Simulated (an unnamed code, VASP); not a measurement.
**One calculation of SbC2, two programs**

```
Sb C
1.0
     3.44934    0.00000    0.00000
    -1.72467    2.98722    0.00000
     0.00000    0.00000    7.91493
Sb C
2 4
Cartesian
  0.0000 0.0000 3.9575
  0.0000 0.0000 0.0000
  1.7247 0.9957 2.6543
  0.0000 1.9915 5.2606
  0.0000 1.9915 6.6118
  1.7247 0.9957 1.3032
```

Alike in both runs: task relaxation of cell and atoms; functional PBE; k mesh 12 × 12 × 6; occupations gaussian, width 0.1 eV; no spin polarisation.

|  | VASP | unnamed code |
| --- | --- | --- |
| version | VASP 6.6.1 | unnamed code |
| potentials or method | VASP PAW PBE potentials, release 64 (Sb, C) | scalar-relativistic, plane waves, PAW |
| plane-wave cutoff (eV) | 600 | 420 |
| valence electrons in the cell | 26 | 46 |

```tsv
	VASP	unnamed code	unnamed code less VASP
gap on the k mesh at the Fermi level, each at its own relaxed structure (eV)	none	none	-
relaxed volume (Å³/atom)	13.09	13.12	+0.028
relaxed length of the cell vector where the two differ most in proportion (Å)	3.409	3.413	+0.0034
```

A gap of «none» marks a metal or a gap that the smearing closes. VASP's potentials hold 26 valence electrons a cell and the unnamed code's 46, so a difference there can come from the potentials and not from the codes.

Neither program's run includes spin-orbit coupling.

How long it took:

- unnamed code: 22 s of wall time on 1 thread of an AMD EPYC 9R45 (Zen 5), started by `dft run input.yaml --threads 1 --pin off --max-ram 2560MiB --backend cpu --events-out ev --progress --plain --runs-dir out`.

Each time is that of a single run on a shared host, so it is rough. The unnamed code's time covers its whole relaxation, of 9 steps. The unnamed code was a development build. These times show the scale of the cost.
